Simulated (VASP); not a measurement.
# NiO2 (Fd-3m) in VASP: single point with r2SCAN

Aim: the single point of NiO2 with r2SCAN.

All numbers are computed with VASP 6.6.1; they aren't measurements. Logs are shortened: lines on timing, memory, paths and dates and some standing lists are left out, and cuts for length are marked.

## Step 1: The cell of the first run

It takes space group Fd-3m (No. 227, cubic). The conventional cell has a = 7.169 Å, b = 7.169 Å, c = 7.169 Å, α = 90.00°, β = 90.00°, γ = 90.00°. Ni (site symmetry -43m) has 4 O at 1.55 Å within 2.1 Å. Within 2.1 Å of O (site symmetry -3m) lie 2 Ni at 1.55 Å.

## Step 2: Single point, r2SCAN, collinear spin, ferromagnetic start

The input, POSCAR:

```
NiO2
1.0
    0.0000000000      3.5843072603      3.5843072603
    3.5843072603      0.0000000000      3.5843072603
    3.5843072603      3.5843072603      0.0000000000
Ni O
2 4
Direct
    0.5000000000      0.5000000000      0.5000000000
    0.7500000000      0.7500000000      0.7500000000
    0.6250000000      0.6250000000      0.6250000000
    0.1250000000      0.6250000000      0.6250000000
    0.6250000000      0.6250000000      0.1250000000
    0.6250000000      0.1250000000      0.6250000000
```

The input, INCAR.step1:

```
PREC = Accurate
ENCUT = 770
ISMEAR = 0
SIGMA = 0.1
LREAL = F
LASPH = T
NELM = 200
ISPIN = 2
MAGMOM = 2 2 0 0 0 0
LMAXMIX = 4
NBANDS = 43
GGA = PE
ALGO = Normal
EDIFF = 1E-5
LWAVE = T
LCHARG = F
GGA_COMPAT = F
```

The input, INCAR.step2:

```
PREC = Accurate
ENCUT = 770
EDIFF = 1E-6
ISMEAR = 0
SIGMA = 0.1
LREAL = F
LASPH = T
NELM = 200
ALGO = Normal
ISIF = 2
LWAVE = F
LCHARG = T
ISPIN = 2
MAGMOM = 2 2 0 0 0 0
LORBIT = 11
LMAXMIX = 4
METAGGA = R2SCAN
LMIXTAU = T
LELF = T
LVHAR = T
NBANDS = 43
ISTART = 1
GGA_COMPAT = F
```

The input, KPOINTS:

```
regular mesh
0
Gamma
  4 4 4
```

Potentials or basis: VASP PAW PBE potentials, release 64 (Ni_sv_GW, O).

On the command line:

```
> cat potpaw_PBE.64/Ni_sv_GW/POTCAR potpaw_PBE.64/O/POTCAR > POTCAR
> cp INCAR.step1 INCAR
> mpirun -np 1 vasp_std > vasp.out
> cp INCAR.step2 INCAR
> mpirun -np 1 vasp_std > vasp.out
```

OUTCAR:

```text
PREC = Accurate
   ENCUT = 770
   EDIFF = 1E-6
   ISMEAR = 0
   LREAL = F
   LASPH = T
   NELM = 200
   ISIF = 2
   ISPIN = 2
   LORBIT = 11
   METAGGA = R2SCAN
   ISTART = 1

 ion  position               nearest neighbor table
   1  0.500  0.500  0.500-   3 1.55   4 1.55   5 1.55   6 1.55
   2  0.750  0.750  0.750-   3 1.55   4 1.55   5 1.55   6 1.55
   3  0.625  0.625  0.625-   1 1.55   2 1.55
   4  0.125  0.625  0.625-   1 1.55   2 1.55
   5  0.625  0.625  0.125-   1 1.55   2 1.55
   6  0.625  0.125  0.625-   1 1.55   2 1.55

  LATTYP: Found a face centered cubic cell.
 ALAT       =     7.1686145206

  Lattice vectors:

 A1 = (   0.0000000000,   3.5843072603,   3.5843072603)
 A2 = (   3.5843072603,   0.0000000000,   3.5843072603)
 A3 = (   3.5843072603,   3.5843072603,   0.0000000000)

Analysis of symmetry for initial positions (statically):
=====================================================================
 Subroutine PRICEL returns:
 Original cell was already a primitive cell.

 Routine SETGRP: Setting up the symmetry group for a
 face centered cubic supercell.

 Subroutine GETGRP returns: Found 48 space group operations
 (whereof 24 operations were pure point group operations)
 out of a pool of 48 trial point group operations.

The static configuration has the point symmetry T_d .
 The point group associated with its full space group is O_h .

Analysis of symmetry for dynamics (positions and initial velocities):
=====================================================================
 Subroutine PRICEL returns:
 Original cell was already a primitive cell.

 Routine SETGRP: Setting up the symmetry group for a
 face centered cubic supercell.

 Subroutine GETGRP returns: Found 48 space group operations
 (whereof 24 operations were pure point group operations)
 out of a pool of 48 trial point group operations.

The dynamic configuration has the point symmetry T_d .
 The point group associated with its full space group is O_h .

Analysis of structural, dynamic, and magnetic symmetry:
=====================================================================
 Subroutine PRICEL returns:
 Original cell was already a primitive cell.

 Routine SETGRP: Setting up the symmetry group for a
 face centered cubic supercell.

 Subroutine GETGRP returns: Found 48 space group operations
[... 129 lines left out ...]
  volume of cell :       92.10
 maximum number of plane-waves:      4520
 NGX is ok and might be reduce to    48

 number of electron      60.0000001 magnetization      -0.0061111

 Free energy of the ion-electron system (eV)
  ---------------------------------------------------
  ext. energy  EPLUGINS =         0.00000000
  ---------------------------------------------------
  free energy    TOTEN  =       -46.58310284 eV

  energy without entropy =      -46.56457016  energy(sigma->0) =      -46.57383650

 E-fermi :   0.4400     XC(G=0):  -8.7623

 val. band max:        0.4026374534   @ k =  -0.2500   0.2500   0.0000
 cond. band min:       0.4905914439   @ k =   0.2500   0.2500   0.0000
 fundamental gap:      0.0879539905
 Fermi energy:         0.4399529141

 spin component 1

 k-point     1 :       0.0000    0.0000    0.0000
  band No.  band energies     occupation
      1    -109.3691      1.00000
      2    -109.3684      1.00000
      3     -68.3153      1.00000
      4     -68.3153      1.00000
      5     -68.3153      1.00000
      6     -68.3086      1.00000
[... 349 lines left out ...]
     41      14.7813      0.00000
     42      14.7813      0.00000
 Fermi energy:         0.4399529141

 spin component 2

 k-point     1 :       0.0000    0.0000    0.0000
  band No.  band energies     occupation
      1    -109.3720      1.00000
      2    -109.3714      1.00000
      3     -68.3182      1.00000
      4     -68.3182      1.00000
      5     -68.3182      1.00000
      6     -68.3115      1.00000
[... 349 lines left out ...]
     41      14.7809      0.00000
     42      14.7809      0.00000
 [bands above 42 left out]

------------------------ aborting loop because EDIFF is reached ----------------------------------------

  FORCE on cell =-STRESS in cart. coord.  units (eV):
  Direction    XX          YY          ZZ          XY          YZ          ZX
  --------------------------------------------------------------------------------------
  -------------------------------------------------------------------------------------
  Total       32.4203711     32.4203711     32.4203711      0.0000000      0.0000000      0.0000000
  in kB      564.0048946    564.0048946    564.0048946      0.0000000      0.0000000      0.0000000
  external PRESSURE =     564.0048946 kB  Pullay stress =       0.0000000 kB

 VOLUME and BASIS-vectors are now :
 -----------------------------------------------------------------------------
  energy-cutoff  :      770.00
  volume of cell :       92.10
      direct lattice vectors                 reciprocal lattice vectors
     0.000000000  3.584307260  3.584307260    -0.139496969  0.139496969  0.139496969
     3.584307260  0.000000000  3.584307260     0.139496969 -0.139496969  0.139496969
     3.584307260  3.584307260  0.000000000     0.139496969  0.139496969 -0.139496969

 POSITION                                       TOTAL-FORCE (eV/Angst)
 -----------------------------------------------------------------------------------
      3.58431      3.58431      3.58431         0.000000      0.000000      0.000000
      5.37646      5.37646      5.37646        -0.000000     -0.000000     -0.000000
      4.48038      4.48038      4.48038        -0.000000      0.000000      0.000000
      4.48038      2.68823      2.68823        -0.000000      0.000000      0.000000
      2.68823      2.68823      4.48038        -0.000000      0.000000      0.000000
      2.68823      4.48038      2.68823        -0.000000      0.000000      0.000000
 -----------------------------------------------------------------------------------
    total drift:                                0.000000     -0.000000     -0.000000

  FREE ENERGIE OF THE ION-ELECTRON SYSTEM (eV)
  ---------------------------------------------------
  free  energy   TOTEN  =       -46.5831028446 eV

  energy  without entropy=      -46.5645701614  energy(sigma->0) =      -46.57383650

 total charge

# of ion       s       p       d       f       tot
--------------------------------------------------
    1        2.345   6.871   7.787   0.089  17.092
    2        2.345   6.871   7.787   0.089  17.092
    3        1.607   3.561   0.000   0.000   5.168
    4        1.607   3.561   0.000   0.000   5.168
    5        1.607   3.561   0.000   0.000   5.168
    6        1.607   3.561   0.000   0.000   5.168
--------------------------------------------------
tot         11.116  27.988  15.574   0.179  54.857

 magnetization (x)

# of ion       s       p       d       f       tot
--------------------------------------------------
    1        0.000   0.000  -0.002   0.000  -0.002
    2        0.000   0.000  -0.002   0.000  -0.002
    3       -0.000  -0.001   0.000   0.000  -0.001
    4       -0.000  -0.001   0.000   0.000  -0.001
    5       -0.000  -0.001   0.000   0.000  -0.001
    6       -0.000  -0.001   0.000   0.000  -0.001
--------------------------------------------------
tot         -0.000  -0.002  -0.004   0.000  -0.006
```

OUTCAR.step1:

```text
PREC = Accurate
   ENCUT = 770
   ISMEAR = 0
   LREAL = F
[... 964 lines left out ...]
      4.48038      4.48038      4.48038        -0.000000     -0.000000      0.000000
      4.48038      2.68823      2.68823        -0.000000     -0.000000      0.000000
      2.68823      2.68823      4.48038        -0.000000     -0.000000      0.000000
      2.68823      4.48038      2.68823        -0.000000     -0.000000      0.000000
 -----------------------------------------------------------------------------------
    total drift:                                0.000000     -0.000000     -0.000000

  FREE ENERGIE OF THE ION-ELECTRON SYSTEM (eV)
  ---------------------------------------------------
  free  energy   TOTEN  =       -29.0331241117 eV

  energy  without entropy=      -29.0133084184  energy(sigma->0) =      -29.02321627
```

OSZICAR.step1:

```text
N       E                     dE             d eps       ncg     rms          rms(c)
DAV:   1     0.107316907025E+04    0.10732E+04   -0.41960E+04  2371   0.492E+03
DAV:   2     0.816224027520E+02   -0.99155E+03   -0.93472E+03  2285   0.119E+03
DAV:   3    -0.484238276766E+02   -0.13005E+03   -0.12631E+03  2728   0.572E+02
DAV:   4    -0.550142456223E+02   -0.65904E+01   -0.65004E+01  2690   0.150E+02
DAV:   5    -0.552058494974E+02   -0.19160E+00   -0.19060E+00  2504   0.147E+01    0.421E+01
DAV:   6    -0.525458088765E+02    0.26600E+01   -0.24216E+02  2184   0.852E+02    0.484E+01
DAV:   7    -0.281177411829E+02    0.24428E+02   -0.10918E+02  2096   0.728E+02    0.102E+01
DAV:   8    -0.290780003916E+02   -0.96026E+00   -0.10881E+01  2712   0.438E+01    0.560E+00
DAV:   9    -0.290707008659E+02    0.72995E-02   -0.76853E-01  2592   0.660E+01    0.237E+00
DAV:  10    -0.290259638562E+02    0.44737E-01   -0.21108E-01  2456   0.334E+01    0.109E+00
DAV:  11    -0.290315749075E+02   -0.56111E-02   -0.26605E-02  2456   0.293E+00    0.425E-01
DAV:  12    -0.290328726209E+02   -0.12977E-02   -0.14580E-03  2296   0.154E+00    0.206E-01
DAV:  13    -0.290330985571E+02   -0.22594E-03   -0.29274E-04  2040   0.452E-01    0.102E-01
DAV:  14    -0.290331192142E+02   -0.20657E-04   -0.27300E-04  2160   0.996E-01    0.165E-02
DAV:  15    -0.290331241117E+02   -0.48975E-05   -0.35199E-05  1272   0.129E-01
   1 F= -.29033124E+02 E0= -.29023216E+02  d E =-.198157E-01  mag=     0.0005
```

It took 7.7 min on 1 thread of Intel Xeon Platinum 8375C at 2.90GHz (Ice Lake), shared host; peak memory 0.51 GiB.

Results:

```yaml
Free_energy: -46.5831 eV
Pressure: 56.4 GPa
Band_gap_on_the_k_mesh: zero (filled and empty bands overlap)
Net_moment: -0.01 μB per cell
Valence_electrons_inside_the_program's_atomic_spheres: Ni 17.09; O 5.17
```

Levels at points of the mesh, in eV from the Fermi level:
Spin up:
```csv
k point,band 27,band 28,band 29,band 30,band 31,band 32,band 33,band 34
"(0.00, 0.00, 0.00)",-2.43,-2.43,-2.43,0.26,0.26,3.08,3.08,3.08
"(0.50, 0.00, 0.00)",-0.61,-0.61,-0.39,-0.39,-0.28,0.26,2.57,2.57
"(0.50, 0.50, 0.00)",-0.63,-0.63,-0.59,-0.59,0.82,0.82,1.67,1.67
```
Spin down:
| k point | band 27 | band 28 | band 29 | band 30 | band 31 | band 32 | band 33 | band 34 |
| --- | --- | --- | --- | --- | --- | --- | --- | --- |
| (0.00, 0.00, 0.00) | -2.44 | -2.44 | -2.44 | 0.26 | 0.26 | 3.08 | 3.08 | 3.08 |
| (0.50, 0.00, 0.00) | -0.61 | -0.61 | -0.39 | -0.39 | -0.28 | 0.26 | 2.57 | 2.57 |
| (0.50, 0.50, 0.00) | -0.63 | -0.63 | -0.59 | -0.59 | 0.81 | 0.81 | 1.67 | 1.67 |

Caveat: the k points lie up to 0.38 Å⁻¹ apart, too coarse for converged energies and pressures of a metal; the moments typed at the start vanished in this run; the PAW data sets were made with another functional, which shifts forces and pressure a little; semilocal functionals often make such compounds metallic where correlation or magnetic order opens a gap, which also shifts bond lengths.

The gap in the log of VASP goes by the Fermi energy; the results here count the filled bands.